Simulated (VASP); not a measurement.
# Mg16O15 (a cell with a defect) (vacancy hop of O) in VASP: a series of runs

Mg16O15 (a cell with a defect) (vacancy hop of O) is run at these levels: PBE; tasks: single point.

Program: VASP 6.6.1. These are calculated values, not measurements. Logs are shortened: lines on timing, memory, paths and dates and some standing lists are left out, and cuts for length are marked.

## (1) The cell of the first run

The cell holds a defect, 31 atoms: a = 7.369 Å, b = 7.369 Å, c = 7.369 Å, α = 109.47°, β = 109.47°, γ = 109.47°.

## (2) Single point, PBE

INCAR reads:

```
  PREC = Accurate
  ENCUT = 520
  EDIFF = 1E-6
  ISMEAR = -1
  SIGMA = 0.01
  LREAL = Auto
  LASPH = T
  NELM = 120
  ALGO = Normal
  ISIF = 2
  LWAVE = F
  LCHARG = F
  GGA = PE
  NELECT = 120.0
  NBANDS = 82
  GGA_COMPAT = F
```

KPOINTS reads:

```
regular mesh
0
Gamma
  1 1 1
```

POSCAR reads:

```
Mg16O15
1.0
   -4.2543812300      4.2543812300      4.2543812300
    4.2543812300     -4.2543812300      4.2543812300
    4.2543812300      4.2543812300     -4.2543812300
Mg O
16 15
Direct
   -0.0007271045      0.0006175910      0.0006479415
   -0.0007319349      0.2504916062      0.7506120408
   -0.0007585461      0.5005369175      0.5005341646
   -0.0007198565      0.7504944921      0.2506228297
    0.2491685291      0.0005368655      0.7505665306
    0.2295106319      0.2308770845      0.5005754532
    0.2296069174      0.5005654265      0.2309853012
    0.2493012397      0.7505990458      0.0007105458
    0.4992085835      0.0004821692      0.5005351264
    0.4993353745      0.2309523263      0.2309505480
    0.4992558781      0.5005755682      0.0006923775
    0.4990717816      0.7701740415      0.7702136137
    0.7492001181      0.0005512403      0.2505863957
    0.7493077754      0.2505909356      0.0006830471
    0.7689260919      0.5004740876      0.7702229425
    0.7688342900      0.7700910205      0.5004065278
   -0.0008308888      0.0004613023      0.5005062895
    0.0076408474      0.2547315224      0.2548012234
   -0.0006895891      0.5005602910      0.0006452259
   -0.0092190480      0.7462783994      0.7463758227
    0.2535002526      0.0090964746      0.2548733275
    0.2534479427      0.2547464181      0.0090151024
    0.2534727273      0.5005377947      0.7463670270
    0.2534299691      0.7463871886      0.5006300513
    0.4992258487      0.0005728946      0.0005836141
    0.4992492309      0.2547883313      0.7463367686
    0.4992514964      0.7463672572      0.2547542941
    0.7449738738     -0.0079642726      0.7463395692
    0.7450522542      0.2547555812      0.5006164583
    0.7450426834      0.5005231221      0.2547655900
    0.7450128987      0.7462888784     -0.0078907843
```

Potentials or basis: VASP PAW PBE potentials, release 64 (Mg, O).

Launch:

```
$ cat potpaw_PBE.64/Mg/POTCAR potpaw_PBE.64/O/POTCAR > POTCAR
$ mpirun -np 1 vasp_gam > vasp.out
```

OUTCAR:

```text
PREC = Accurate
   ENCUT = 520
   EDIFF = 1E-6
   ISMEAR = -1
   LREAL = Auto
   LASPH = T
   NELM = 120
   ISIF = 2
   GGA = PE
   NELECT = 120.0

 ion  position               nearest neighbor table
   1  0.999  0.001  0.001-  18 2.13  22 2.13  21 2.13  28 2.13  31 2.13  20 2.13   2 3.01  14 3.01
                             5 3.01  13 3.01   8 3.01   4 3.01   6 3.01   7 3.01  10 3.01  15 3.01
   2  0.999  0.250  0.751-  17 2.13  19 2.13  22 2.16  29 2.16  28 2.16  23 2.16   6 2.89  15 2.89
                             7 2.89  16 2.89   5 3.01   1 3.01  11 3.01  13 3.01  14 3.01   9 3.01
   3  0.999  0.501  0.501-  18 2.13  24 2.13  30 2.13  20 2.13  29 2.13  23 2.13  14 3.01   4 3.01
                            13 3.01   5 3.01   2 3.01   8 3.01  12 3.01  10 3.01   7 3.01   6 3.01
   4  0.999  0.750  0.251-  19 2.13  17 2.13  24 2.16  30 2.16  21 2.16  31 2.16  16 2.89   7 2.89
                             6 2.89  15 2.89   3 3.01  14 3.01   9 3.01   8 3.01   5 3.01  11 3.01
   5  0.249  0.001  0.751-  17 2.13  25 2.13  24 2.16  22 2.16  20 2.16  26 2.16  12 2.89   6 2.89
                            16 2.89  10 2.89   2 3.01   4 3.01   1 3.01   3 3.01  11 3.01   9 3.01
   6  0.230  0.231  0.501-  17 1.96  21 2.10  23 2.10  18 2.10  26 2.10   2 2.89  13 2.89   5 2.89
                             4 2.89   1 3.01   3 3.01   9 3.01  11 3.01   7 3.24  12 3.24  15 3.25
   7  0.230  0.501  0.231-  19 1.96  18 2.10  22 2.10  24 2.10  27 2.10   4 2.89  14 2.89   8 2.89
                             2 2.89   3 3.01   9 3.01  11 3.01   1 3.01  16 3.24  12 3.24   6 3.24
   8  0.249  0.751  0.001-  19 2.13  25 2.13  27 2.16  21 2.16  20 2.16  23 2.16  12 2.89   7 2.89
                            10 2.89  15 2.89   9 3.01  13 3.01   4 3.01  11 3.01   1 3.01   5 3.01
   9  0.499  0.000  0.501-  27 2.13  24 2.13  21 2.13  28 2.13  29 2.13  26 2.13   8 3.01   4 3.01
[... 16 lines left out ...]
  18  0.008  0.255  0.255-   6 2.10   7 2.10   1 2.13   3 2.13  14 2.16  13 2.16
  19  0.999  0.501  0.001-   7 1.96  15 1.96   4 2.13   8 2.13  14 2.13   2 2.13
  20  0.991  0.746  0.746-  15 2.10  16 2.10   3 2.13   1 2.13   5 2.16   8 2.16
  21  0.254  0.009  0.255-   6 2.10  10 2.10   1 2.13   9 2.13   8 2.16   4 2.16
  22  0.253  0.255  0.009-  10 2.10   7 2.10   1 2.13  11 2.13   2 2.16   5 2.16
  23  0.253  0.501  0.746-  12 2.10   6 2.10   3 2.13  11 2.13   2 2.16   8 2.16
  24  0.253  0.746  0.501-  12 2.10   7 2.10   3 2.13   9 2.13   4 2.16   5 2.16
  25  0.499  0.001  0.001-  12 1.96  10 1.96  13 2.13  14 2.13   8 2.13   5 2.13
  26  0.499  0.255  0.746-  15 2.10   6 2.10   9 2.13  11 2.13   5 2.16  14 2.16
  27  0.499  0.746  0.255-  16 2.10   7 2.10  11 2.13   9 2.13   8 2.16  13 2.16
  28  0.745  0.992  0.746-  12 2.10  16 2.10   9 2.13   1 2.13   2 2.16  14 2.16
  29  0.745  0.255  0.501-  15 2.10  10 2.10   9 2.13   3 2.13  13 2.16   2 2.16
  30  0.745  0.501  0.255-  16 2.10  10 2.10  11 2.13   3 2.13  14 2.16   4 2.16
  31  0.745  0.746  0.992-  15 2.10  12 2.10   1 2.13  11 2.13  13 2.16   4 2.16

  LATTYP: Found a body centered cubic cell.
 ALAT       =     8.5087624600

  Lattice vectors:

 A1 = (  -4.2543812300,   4.2543812300,   4.2543812300)
 A2 = (   4.2543812300,  -4.2543812300,   4.2543812300)
 A3 = (   4.2543812300,   4.2543812300,  -4.2543812300)

Analysis of symmetry for initial positions (statically):
=====================================================================
 Subroutine PRICEL returns:
 Original cell was already a primitive cell.

 Routine SETGRP: Setting up the symmetry group for a
 body centered cubic supercell.

 Subroutine GETGRP returns: Found  1 space group operations
 (whereof  1 operations were pure point group operations)
 out of a pool of 48 trial point group operations.

The static configuration has the point symmetry C_1 .

Analysis of symmetry for dynamics (positions and initial velocities):
=====================================================================
 Subroutine PRICEL returns:
 Original cell was already a primitive cell.

 Routine SETGRP: Setting up the symmetry group for a
 body centered cubic supercell.

 Subroutine GETGRP returns: Found  1 space group operations
 (whereof  1 operations were pure point group operations)
 out of a pool of 48 trial point group operations.

The dynamic configuration has the point symmetry C_1 .

 Subroutine INISYM returns: Found  1 space group operations
 (whereof  1 operations are pure point group operations),
 and found     1 'primitive' translations

----------------------------------------------------------------------------------------

                                     Primitive cell

  volume of cell :     308.0131
[... 75 lines left out ...]

----------------------------------------------------------------------------------------

 KPOINTS: regular mesh

Automatic generation of k-mesh.
 Grid dimensions read from file:
 generate k-points for:    1    1    1

 Generating k-lattice:

  Cartesian coordinates                     Fractional coordinates (reciprocal lattice)
     0.000000000  0.117525904  0.117525904     1.000000000  0.000000000  0.000000000
     0.117525904  0.000000000  0.117525904     0.000000000  1.000000000  0.000000000
     0.117525904  0.117525904  0.000000000     0.000000000  0.000000000  1.000000000

  Length of vectors
     0.166206727  0.166206727  0.166206727

  Shift w.r.t. Gamma in fractional coordinates (k-lattice)
     0.000000000  0.000000000  0.000000000

 Subroutine IBZKPT returns following result:
 ===========================================

 Found      1 irreducible k-points:

 Following reciprocal coordinates:
            Coordinates               Weight
  0.000000  0.000000  0.000000      1.000000
   k-points           NKPTS =      1   k-points in BZ     NKDIM =      1   number of bands    NBANDS=     82
   number of dos      NEDOS =    301   number of ions     NIONS =     31
   total plane-waves  NPLWV = 175616
   dimension x,y,z NGX =    56 NGY =   56 NGZ =   56
   dimension x,y,z NGXF=   112 NGYF=  112 NGZF=  112
   ions per type =              16  15
   NGX,Y,Z   is equivalent  to a cutoff of  12.63, 12.63, 12.63 a.u.
   NGXF,Y,Z  is equivalent  to a cutoff of  25.27, 25.27, 25.27 a.u.
 SYSTEM =  unknown system
   PREC   = accura    normal or accurate (medium, high low for compatibility)
   ISTART =      0    job   : 0-new  1-cont  2-samecut
   ICHARG =      2    charge: 1-file 2-atom 10-const
   ISPIN  =      1    spin polarized calculation?
   LNONCOLLINEAR =      F non collinear calculations
   LSORBIT =      F    spin-orbit coupling
   LASPH  =      T    aspherical Exc in radial PAW
   ENCUT  =  520.0 eV  38.22 Ry    6.18 a.u.  13.70 13.70 13.70*2*pi/ulx,y,z
   NELM   =    120;   NELMIN=  2; NELMDL= -5     # of ELM steps
   EDIFF  = 0.1E-05   stopping-criterion for ELM
   LREAL  =      T    real-space projection
   EDIFFG = 0.1E-04   stopping-criterion for IOM
   NSW    =      0    number of steps for IOM
   IBRION =     -1    ionic relax: 0-MD 1-quasi-New 2-CG
   NFREE  =      0    steps in history (QN), initial steepest desc. (CG)
   ISIF   =      2    stress and relaxation
   ISYM   =      2    0-nonsym 1-usesym 2-fastsym
   POTIM  = 0.5000    time-step for ionic-motion
   TEBEG  =    0.0;   TEEND  =   0.0 temperature during run
   PSTRESS=    0.0 pullay stress
   NELECT =     120.0000    total number of electrons
   NUPDOWN=      -1.0000    fix difference up-down
   EMIN   =  10.00;   EMAX   =-10.00  energy-range for DOS
   EFERMI =   0.00;   METHOD = LEGACY
   ISMEAR =    -1;   SIGMA  =   0.01  broadening in eV -4-tet -1-fermi 0-gaus
   EFERMI_NEDOS =   21; number of points for ismear=-14 and -15
   IALGO  =     38    algorithm
   IMIX   =      4    mixing-type and parameters
     AMIX     =   0.40;   BMIX     =  1.00
     AMIX_MAG =   1.60;   BMIX_MAG =  1.00
  volume/ion in A,a.u.               =       9.94        67.05
  Fermi-wavevector in a.u.,A,eV,Ry     =   1.195672  2.259493 19.451329  1.429632
  Thomas-Fermi vector in A             =   2.331632
   LORBIT       =      0    0 simple, 1 ext, 2 COOP (PROOUT), +10 PAW based schemes
   GGA     = PE    functional components
   LHFCALC =     F    Hartree Fock is set to
   AEXX    =    0.0000 exact exchange contribution
   IVDW    =     0    specifies the selected vdW correction
   LEPSILON=     F    determine dielectric tensor
   LRPA    =     F    only Hartree local field effects (RPA)
 non-spin polarized calculation
  energy-cutoff  :      520.00
  volume of cell :      308.01
 maximum number of plane-waves:      4196
 NGX is ok and might be reduce to    54
   NGX = 27   NGY = 27   NGZ = 27

 number of electron     119.9999996 magnetization

 Free energy of the ion-electron system (eV)
  ---------------------------------------------------
  ext. energy  EPLUGINS =         0.00000000
  ---------------------------------------------------
  free energy    TOTEN  =      -188.84975445 eV

  energy without entropy =     -188.84975445  energy(sigma->0) =     -188.84975445

 E-fermi :   3.0693     XC(G=0): -10.6469

 val. band max:        2.7718441054   @ k =   0.0000   0.0000   0.0000
 cond. band min:       5.0176856790   @ k =   0.0000   0.0000   0.0000
 fundamental gap:      2.2458415735
 Fermi energy:         3.0693046083

 k-point     1 :       0.0000    0.0000    0.0000
  band No.  band energies     occupation
      1     -14.1745      2.00000
      2     -13.4736      2.00000
      3     -13.4734      2.00000
      4     -13.1045      2.00000
      5     -13.0135      2.00000
      6     -13.0122      2.00000
[... 64 lines left out ...]
     71      11.9279      0.00000
     72      11.9288      0.00000
 [bands above 72 left out]

------------------------ aborting loop because EDIFF is reached ----------------------------------------

  FORCE on cell =-STRESS in cart. coord.  units (eV):
  Direction    XX          YY          ZZ          XY          YZ          ZX
  --------------------------------------------------------------------------------------
  -------------------------------------------------------------------------------------
  Total      -13.5318457    -13.5437603    -13.5448578     -0.0065464     -0.0034799     -0.0098273
  in kB      -70.3879659    -70.4499419    -70.4556504     -0.0340519     -0.0181011     -0.0511181
  external PRESSURE =     -70.4311861 kB  Pullay stress =       0.0000000 kB

 VOLUME and BASIS-vectors are now :
 -----------------------------------------------------------------------------
  energy-cutoff  :      520.00
  volume of cell :      308.01
      direct lattice vectors                 reciprocal lattice vectors
    -4.254381230  4.254381230  4.254381230     0.000000000  0.117525904  0.117525904
     4.254381230 -4.254381230  4.254381230     0.117525904  0.000000000  0.117525904
     4.254381230  4.254381230 -4.254381230     0.117525904  0.117525904  0.000000000

 POSITION                                       TOTAL-FORCE (eV/Angst)
 -----------------------------------------------------------------------------------
     -4.24590      4.25142      4.25116        -0.008382     -0.001772     -0.007613
      0.00781      6.37897      2.12356         0.001036     -0.004039      0.000314
      0.00778      4.25114      4.25117         0.005395      0.006817     -0.004654
      0.00782      2.12467      6.37796         0.001273     -0.008875      0.005541
      2.13542      4.25097     -2.13085        -0.000596      0.003651      0.002455
      2.13545      2.12383     -0.17097        -0.000973      0.006058     -0.034826
[... 23 lines left out ...]
      0.04359      2.12415      4.21524         0.003697      0.001747     -0.002982
      4.22624      4.21538      2.12376         0.006189     -0.000092     -0.001861
 -----------------------------------------------------------------------------------
    total drift:                               -0.038134      0.016405      0.018536

  FREE ENERGIE OF THE ION-ELECTRON SYSTEM (eV)
  ---------------------------------------------------
  free  energy   TOTEN  =      -188.8497544517 eV

  energy  without entropy=     -188.8497544517  energy(sigma->0) =     -188.84975445
```

Wall time 77 s (1 thread of Intel Xeon Platinum 8488C (Sapphire Rapids), shared host); peak memory 0.38 GiB.

Results:

| Quantity | Value |
| --- | --- |
| Free energy | -188.8498 eV |
| Largest force | 0.039 eV/Å |

Forces in eV/Å, atoms in the order of the input:
```
Mg  -0.008 -0.002 -0.008
Mg   0.001 -0.004  0.000
Mg   0.005  0.007 -0.005
Mg   0.001 -0.009  0.006
Mg  -0.001  0.004  0.002
Mg  -0.001  0.006 -0.035
Mg  -0.002 -0.039 -0.001
Mg  -0.004 -0.008  0.001
Mg   0.009  0.003  0.004
Mg  -0.036  0.000 -0.008
Mg  -0.012 -0.007  0.008
Mg   0.032  0.010  0.006
Mg  -0.005  0.002  0.003
Mg  -0.008 -0.008 -0.001
Mg   0.007  0.035  0.000
Mg   0.011  0.009  0.035
O    0.001  0.003  0.003
O    0.003 -0.002  0.004
O   -0.001  0.000 -0.001
O   -0.001 -0.002  0.004
O   -0.004  0.001 -0.002
O    0.005  0.000  0.002
O    0.002 -0.003 -0.002
O   -0.006  0.000 -0.002
O    0.001  0.002  0.000
O    0.001  0.002 -0.006
O    0.001  0.002 -0.008
O    0.001 -0.002  0.001
O   -0.002 -0.003  0.003
O    0.004  0.002 -0.003
O    0.006  0.000 -0.002
```

Levels at points of the mesh, in eV from the Fermi level:
```csv
k point,band 56,band 57,band 58,band 59,band 60,band 61,band 62,band 63,band 64,band 65
"(0.00, 0.00, 0.00)",-0.63,-0.63,-0.30,-0.30,-0.30,1.95,5.46,6.95,6.95,6.96
```

Caveat: the k points lie up to 1.04 Å⁻¹ apart; the cell carries a net charge on a neutralising background, which shifts energy and pressure; the cell is charged against a uniform background, so pressure and absolute levels hang on convention.

## (3) Single point, PBE

INCAR reads:

```
SYSTEM = Mg16O15
ALGO = Normal
EDIFF = 1E-6
ENCUT = 520
GGA = PE
GGA_COMPAT = .False.
ISIF = 2
ISMEAR = -1
LASPH = .True.
LCHARG = .False.
LREAL = Auto
LWAVE = .False.
NBANDS = 82
NELECT = 120.0
NELM = 120
PREC = Accurate
SIGMA = 0.01
```

KPOINTS reads:

```
k-points
0
Gamma
  1 1 1
  0 0 0
```

POSCAR reads:

```
Mg16O15
1.0
   -4.2543812300      4.2543812300      4.2543812300
    4.2543812300     -4.2543812300      4.2543812300
    4.2543812300      4.2543812300     -4.2543812300
Mg O
16 15
Direct
   -0.0007270152      0.0006175986      0.0006479203
   -0.0007319513      0.2504915386      0.7506119756
   -0.0007585122      0.5005369488      0.5005341282
   -0.0007198462      0.7504944497      0.2506228150
    0.2491685495      0.0005368583      0.7505664931
    0.2295105791      0.2308770528      0.5005753798
    0.2296069504      0.5005653901      0.2309852942
    0.2493012362      0.7505990477      0.0007105616
    0.4992086711      0.0004822088      0.5005351859
    0.4993353640      0.2309523869      0.2309505065
    0.4992559165      0.5005756148      0.0006923451
    0.4990717534      0.7701740448      0.7702136510
    0.7492001369      0.0005511965      0.2505863820
    0.7493077906      0.2505908480      0.0006830606
    0.7689260372      0.5004740725      0.7702229356
    0.7688343670      0.7700910715      0.5004066126
   -0.0008309081      0.0004612892      0.5005062746
    0.0076409466      0.2547315206      0.2548012135
   -0.0006896420      0.5005602190      0.0006452172
   -0.0092190845      0.7462783254      0.7463757544
    0.2535002017      0.0090963874      0.2548732569
    0.2534479027      0.2547464464      0.0090150595
    0.2534727007      0.5005377715      0.7463670575
    0.2534299212      0.7463871544      0.5006300293
    0.4992258298      0.0005728213      0.0005836336
    0.4992492175      0.2547882856      0.7463367358
    0.4992514505      0.7463672925      0.2547543206
    0.7449739054     -0.0079642604      0.7463395564
    0.7450521777      0.2547554959      0.5006163963
    0.7450426581      0.5005231983      0.2547656031
    0.7450129240      0.7462889027     -0.0078908067
```

Potentials or basis: VASP PAW PBE potentials, release 64 (Mg, O).

Launch:

```
$ cat potpaw_PBE.64/Mg/POTCAR potpaw_PBE.64/O/POTCAR > POTCAR
$ mpirun -np 1 vasp_gam > vasp.out
```

Wall time 1.7 min (1 thread of Intel Xeon Platinum 8488C (Sapphire Rapids), shared host); peak memory 0.38 GiB.

The run converged. Its results:

- Free energy: -188.8498 eV
- Largest force: 0.039 eV/Å

Forces on the atoms (eV/Å):
```
Mg  -0.008 -0.002 -0.008
Mg   0.001 -0.004  0.000
Mg   0.005  0.007 -0.005
Mg   0.001 -0.009  0.006
Mg  -0.001  0.004  0.002
Mg  -0.001  0.006 -0.035
Mg  -0.002 -0.039 -0.001
Mg  -0.004 -0.008  0.001
Mg   0.009  0.003  0.004
Mg  -0.036  0.000 -0.008
Mg  -0.012 -0.007  0.008
Mg   0.032  0.010  0.006
Mg  -0.005  0.002  0.003
Mg  -0.008 -0.008 -0.001
Mg   0.007  0.035  0.000
Mg   0.011  0.009  0.035
O    0.001  0.003  0.003
O    0.003 -0.002  0.004
O   -0.001  0.000 -0.001
O   -0.001 -0.002  0.004
O   -0.004  0.001 -0.002
O    0.005  0.000  0.002
O    0.002 -0.003 -0.002
O   -0.006  0.000 -0.002
O    0.001  0.002  0.000
O    0.001  0.002 -0.006
O    0.001  0.002 -0.008
O    0.001 -0.002  0.001
O   -0.002 -0.003  0.003
O    0.004  0.002 -0.003
O    0.006  0.000 -0.002
```

Levels at points of the mesh, in eV from the Fermi level:
```csv
k point,band 58,band 59,band 60,band 61,band 62,band 63
"(0.00, 0.00, 0.00)",-0.30,-0.30,-0.30,1.95,5.46,6.95
```

Caveat: the k points lie up to 1.04 Å⁻¹ apart; the cell carries a net charge on a neutralising background, which shifts energy and pressure; the cell is charged against a uniform background, so pressure and absolute levels hang on convention.
